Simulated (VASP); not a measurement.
**Ta3N: single point with PBEsol**

The system is Ta3N.

```
CELL_PARAMETERS angstrom
3.24054 0.00000 0.00000
-1.62027 2.80639 0.00000
0.00000 0.00000 6.85393
ATOMIC_POSITIONS crystal
Ta 0.00000 0.00000 0.50000
Ta 0.33333 0.66667 0.17259
Ta 0.66667 0.33333 0.82741
N 0.00000 0.00000 0.00000
```

This cell differs from its parent crystal: strain +0.080 along x and y, -0.080 along z.

```json
{
  "Program": "VASP 6.6.1",
  "Task": "single point",
  "Functional": "PBEsol",
  "Potentials or basis": "VASP PAW PBE potentials, release 64 (Ta_pv, N)",
  "Cutoff": "520 eV",
  "k mesh": "18 × 18 × 8",
  "Occupations": "gaussian, width 0.15 eV",
  "Spin": "no spin polarisation",
  "Dipole correction": "no",
  "Further INCAR settings": "ALGO = Normal; EDIFF = 1e-07; NBANDS = 27"
}
```

* Pressure: -14.5 GPa
* Largest force: 1.084 eV/Å
* Band gap on the k mesh: zero (bands 19 and 20 overlap by 0.73 eV)

Forces on the atoms (eV/Å):
```
Ta   0.000  0.000  0.000
Ta   0.000  0.000 -1.084
Ta   0.000  0.000  1.084
N    0.000  0.000  0.000
```

Stress tensor (GPa, compression positive):
```
-20.65   0.00   0.00
  0.00 -20.65   0.00
  0.00   0.00  -2.35
```

Levels at points of the mesh, in eV from the Fermi level:
```tsv
k point	band 16	band 17	band 18	band 19	band 20	band 21	band 22	band 23
(0.00, 0.00, 0.00)	-1.19	-1.19	-0.31	-0.12	-0.12	1.09	1.48	2.15
(0.50, 0.00, 0.00)	-2.68	-1.32	0.07	0.08	0.76	1.54	2.13	3.48
(0.00, 0.00, 0.50)	-0.62	-0.62	-0.26	-0.10	0.14	0.14	1.02	1.02
(0.50, 0.00, 0.50)	-2.38	-1.48	-0.49	0.27	0.28	2.26	2.27	3.26
```

Wall time 2.7 min on 1 thread of Intel(R) Xeon(R) 6975P-C (Granite Rapids) (shared host), peak memory 0.46 GiB.

Caveat: the cell differs from its parent crystal (strain +0.080 along x and y, -0.080 along z); the stress differs along the axes, from -21 to -2 GPa; the PAW data sets were made with another functional, which shifts forces and pressure a little; spin-orbit coupling is left out, which moves the levels of the heavy elements.
